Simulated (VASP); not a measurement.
Write the native input for VASP 6.6.1 that does the following.

* Task: single point
* Functional: PBE
* Potentials or basis: VASP PAW PBE potentials, release 64 (Cs_sv, Pb_d, Cl)
* Cutoff: 500 eV
* k mesh: 2 × 2 × 2
* Occupations: gaussian, width 0.1 eV
* Spin: no spin polarisation
* Dipole correction: no
* Further INCAR settings: ALGO = Normal; EDIFF = 1e-06; NBANDS = 30

The structure of CsPbCl3 lies in POSCAR:

```
CsPbCl3
1.0
    5.6798447700      0.0000000000      0.0000000000
    0.0000000000      5.6798447700      0.0000000000
    0.0000000000      0.0000000000      5.6798447700
Cs Pb Cl
1 1 3
Direct
    0.0000000000      0.0000000000      0.0000000000
    0.5000000000      0.5000000000      0.5000000000
    0.0000000000      0.5000000000      0.5000000000
    0.5000000000      0.0000000000      0.5000000000
    0.5000000000      0.5000000000      0.0000000000
```

One way to write it, as run:

INCAR

```
PREC = Accurate
ENCUT = 500
EDIFF = 1E-6
ISMEAR = 0
SIGMA = 0.1
LREAL = F
LASPH = T
NELM = 120
ALGO = Normal
ISIF = 2
LWAVE = F
LCHARG = T
GGA = PE
LELF = T
LVHAR = T
NBANDS = 30
GGA_COMPAT = F
```

KPOINTS

```
Automatic mesh
0
Gamma
  2 2 2
```

Potentials or basis: VASP PAW PBE potentials, release 64 (Cs_sv, Pb_d, Cl).

Run with:

```console
$ cat potpaw_PBE.64/Cs_sv/POTCAR potpaw_PBE.64/Pb_d/POTCAR potpaw_PBE.64/Cl/POTCAR > POTCAR
$ mpirun -np 1 vasp_std > vasp.out
```

Results of the run:

```json
{
 "Pressure": "1.8 GPa",
 "Band gap on the k mesh": "2.04 eV"
}
```

Caveat: the k points lie up to 0.55 Å⁻¹ apart; spin-orbit coupling is left out, which moves the levels of the heavy elements.

Run time: 26 s on 1 thread of Intel(R) Xeon(R) Platinum 8375C CPU @ 2.90GHz (Ice Lake), with other jobs on the host, peak memory 0.25 GiB.
